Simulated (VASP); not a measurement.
# Bi2Te3 (R-3m) in VASP: single point with LDA

Aim: the single point of Bi2Te3 with LDA.

Everything below comes from runs of VASP 6.6.1. Logs are shortened: lines on timing, memory, paths and dates and some standing lists are left out, and cuts for length are marked.

### Step 1. The cell of the first run

The structure is trigonal, space group R-3m (No. 166). Conventional cell: a = 4.386 Å, b = 4.386 Å, c = 30.497 Å, α = 90.00°, β = 90.00°, γ = 120.00°. Bi (site symmetry 3m) has 6 Te at 3.07 to 3.25 Å within 4.0 Å. Te (site symmetry -3m) has 6 Bi at 3.25 Å and 12 Te at 4.39 to 4.55 Å within 4.6 Å. Te (site symmetry 3m) has 3 Bi at 3.07 Å and 3 Te at 3.64 Å within 4.0 Å.

### Step 2. Single point, LDA

INCAR

```
PREC = Accurate
ENCUT = 500
EDIFF = 1E-6
ISMEAR = 0
SIGMA = 0.01
LREAL = F
LASPH = T
NELM = 120
ALGO = Normal
ISIF = 2
LWAVE = F
LCHARG = F
NBANDS = 32
GGA_COMPAT = F
```

KPOINTS

```
regular mesh
0
Gamma
  4 4 4
```

POSCAR

```
Bi2Te3
1.0
    2.1930000000      1.2661290000     10.1656670000
   -2.1930000000      1.2661290000     10.1656670000
    0.0000000000     -2.5322580000     10.1656670000
Bi Te
2 3
Direct
    0.4000000000      0.4000000000      0.4000000000
    0.6000000000      0.6000000000      0.6000000000
    0.0000000000      0.0000000000      0.0000000000
    0.2095000000      0.2095000000      0.2095000000
    0.7905000000      0.7905000000      0.7905000000
```

Potentials or basis: VASP PAW LDA potentials, release 64 (Bi_d, Te).

Started as:

```sh
cat potpaw_LDA.64/Bi_d/POTCAR potpaw_LDA.64/Te/POTCAR > POTCAR
mpirun -np 1 vasp_std > vasp.out
```

OUTCAR:

```text
PREC = Accurate
   ENCUT = 500
   EDIFF = 1E-6
   ISMEAR = 0
   LREAL = F
   LASPH = T
   NELM = 120
   ISIF = 2

 ion  position               nearest neighbor table
   1  0.400  0.400  0.400-   5 3.07   5 3.07   5 3.07   3 3.25   3 3.25   3 3.25
   2  0.600  0.600  0.600-   4 3.07   4 3.07   4 3.07   3 3.25   3 3.25   3 3.25
   3  0.000  0.000  0.000-   2 3.25   1 3.25   2 3.25   2 3.25   1 3.25   1 3.25
   4  0.209  0.209  0.209-   2 3.07   2 3.07   2 3.07   5 3.64   5 3.64   5 3.64
   5  0.791  0.791  0.791-   1 3.07   1 3.07   1 3.07   4 3.64   4 3.64   4 3.64

  LATTYP: Found a trigonal (rhomboedric) cell.
 ALAT       =    10.4763121946
 COS(alpha) =     0.9123624163

  Lattice vectors:

 A1 = (   2.1930000000,   1.2661290000,  10.1656670000)
 A2 = (  -2.1930000000,   1.2661290000,  10.1656670000)
 A3 = (   0.0000000000,  -2.5322580000,  10.1656670000)

Analysis of symmetry for initial positions (statically):
=====================================================================
 Subroutine PRICEL returns:
 Original cell was already a primitive cell.

 Routine SETGRP: Setting up the symmetry group for a
 trigonal (rhombohedral) supercell.

 Subroutine GETGRP returns: Found 12 space group operations
 (whereof 12 operations were pure point group operations)
 out of a pool of 12 trial point group operations.

The static configuration has the point symmetry D_3d.

Analysis of symmetry for dynamics (positions and initial velocities):
=====================================================================
 Subroutine PRICEL returns:
 Original cell was already a primitive cell.

 Routine SETGRP: Setting up the symmetry group for a
 trigonal (rhombohedral) supercell.

 Subroutine GETGRP returns: Found 12 space group operations
 (whereof 12 operations were pure point group operations)
 out of a pool of 12 trial point group operations.

The dynamic configuration has the point symmetry D_3d.

 Subroutine INISYM returns: Found 12 space group operations
 (whereof 12 operations are pure point group operations),
 and found     1 'primitive' translations

----------------------------------------------------------------------------------------

                                     Primitive cell

  volume of cell :     169.3572

  direct lattice vectors                    reciprocal lattice vectors
     2.193000000  1.266129000 10.165667000     0.227998176  0.131634823  0.032790109
    -2.193000000  1.266129000 10.165667000    -0.227998176  0.131634823  0.032790109
[... 81 lines left out ...]
   EDIFFG = 0.1E-04   stopping-criterion for IOM
   NSW    =      0    number of steps for IOM
   IBRION =     -1    ionic relax: 0-MD 1-quasi-New 2-CG
   NFREE  =      0    steps in history (QN), initial steepest desc. (CG)
   ISIF   =      2    stress and relaxation
   ISYM   =      2    0-nonsym 1-usesym 2-fastsym
   POTIM  = 0.5000    time-step for ionic-motion
   TEBEG  =    0.0;   TEEND  =   0.0 temperature during run
   PSTRESS=    0.0 pullay stress
   NELECT =      48.0000    total number of electrons
   NUPDOWN=      -1.0000    fix difference up-down
   EMIN   =  10.00;   EMAX   =-10.00  energy-range for DOS
   EFERMI =   0.00;   METHOD = LEGACY
   ISMEAR =     0;   SIGMA  =   0.01  broadening in eV -4-tet -1-fermi 0-gaus
   EFERMI_NEDOS =   21; number of points for ismear=-14 and -15
   IALGO  =     38    algorithm
   IMIX   =      4    mixing-type and parameters
     AMIX     =   0.40;   BMIX     =  1.00
     AMIX_MAG =   1.60;   BMIX_MAG =  1.00
  volume/ion in A,a.u.               =      33.87       228.58
  Fermi-wavevector in a.u.,A,eV,Ry     =   1.075360  2.032136 15.733774  1.156400
  Thomas-Fermi vector in A             =   2.211215
   LORBIT       =      0    0 simple, 1 ext, 2 COOP (PROOUT), +10 PAW based schemes
   GGA     = CA    functional components
   LHFCALC =     F    Hartree Fock is set to
   AEXX    =    0.0000 exact exchange contribution
   IVDW    =     0    specifies the selected vdW correction
   LEPSILON=     F    determine dielectric tensor
   LRPA    =     F    only Hartree local field effects (RPA)
 non-spin polarized calculation
 Gauss-broadening in eV      SIGMA  =   0.01
  energy-cutoff  :      500.00
  volume of cell :      169.36
 maximum number of plane-waves:      4322
 NGX is ok and might be reduce to    80
   NGX = 39   NGY = 39   NGZ = 39

 number of electron      48.0000004 magnetization

 Free energy of the ion-electron system (eV)
  ---------------------------------------------------
  ext. energy  EPLUGINS =         0.00000000
  ---------------------------------------------------
  free energy    TOTEN  =       -21.57965298 eV

  energy without entropy =      -21.57965298  energy(sigma->0) =      -21.57965298

 E-fermi :   6.0687     XC(G=0):  -9.5811

 val. band max:        6.0243066752   @ k =   0.0000   0.0000   0.0000
 cond. band min:       6.2278498711   @ k =   0.0000   0.0000   0.0000
 fundamental gap:      0.2035431959
 Fermi energy:         6.0686566808

 k-point     1 :       0.0000    0.0000    0.0000
  band No.  band energies     occupation
      1     -17.1137      2.00000
      2     -17.1137      2.00000
      3     -17.1123      2.00000
      4     -17.1122      2.00000
      5     -17.0980      2.00000
      6     -17.0966      2.00000
[... 444 lines left out ...]
     31      10.6552      0.00000
     32      11.5564      0.00000

------------------------ aborting loop because EDIFF is reached ----------------------------------------

  FORCE on cell =-STRESS in cart. coord.  units (eV):
  Direction    XX          YY          ZZ          XY          YZ          ZX
  --------------------------------------------------------------------------------------
  -------------------------------------------------------------------------------------
  Total       -1.6008365     -1.6008361     -2.2017718      0.0000000      0.0000000      0.0000000
  in kB      -15.1444616    -15.1444583    -20.8295158      0.0000000      0.0000000      0.0000000
  external PRESSURE =     -17.0394786 kB  Pullay stress =       0.0000000 kB

 VOLUME and BASIS-vectors are now :
 -----------------------------------------------------------------------------
  energy-cutoff  :      500.00
  volume of cell :      169.36
      direct lattice vectors                 reciprocal lattice vectors
     2.193000000  1.266129000 10.165667000     0.227998176  0.131634823  0.032790109
    -2.193000000  1.266129000 10.165667000    -0.227998176  0.131634823  0.032790109
     0.000000000 -2.532258000 10.165667000     0.000000000 -0.263269646  0.032790109

 POSITION                                       TOTAL-FORCE (eV/Angst)
 -----------------------------------------------------------------------------------
      0.00000      0.00000     12.19880         0.000000      0.000000      0.033713
      0.00000      0.00000     18.29820         0.000000     -0.000000     -0.033713
      0.00000      0.00000      0.00000         0.000000      0.000000      0.000000
      0.00000      0.00000      6.38912         0.000000      0.000000      0.174932
      0.00000      0.00000     24.10788         0.000000     -0.000000     -0.174932
 -----------------------------------------------------------------------------------
    total drift:                               -0.000000     -0.000000     -0.000000

  FREE ENERGIE OF THE ION-ELECTRON SYSTEM (eV)
  ---------------------------------------------------
  free  energy   TOTEN  =       -21.5796529850 eV

  energy  without entropy=      -21.5796529850  energy(sigma->0) =      -21.57965298
```

Wall time 5.6 min (1 thread of Intel Xeon (Emerald Rapids), shared host); peak memory 0.65 GiB.

Results:

```yaml
Free_energy: -21.5797 eV
Pressure: -1.7 GPa
Largest_force: 0.175 eV/Å
Band_gap_on_the_k_mesh: 0.20 eV
```

Forces on the atoms (eV/Å):
```
Bi   0.000  0.000  0.034
Bi   0.000  0.000 -0.034
Te   0.000  0.000  0.000
Te   0.000  0.000  0.175
Te   0.000  0.000 -0.175
```

Stress tensor (GPa, compression positive):
```
-1.51  0.00  0.00
 0.00 -1.51  0.00
 0.00  0.00 -2.08
```

Caveat: spin-orbit coupling is left out, which moves the levels of the heavy elements. A k mesh can miss the band edges.
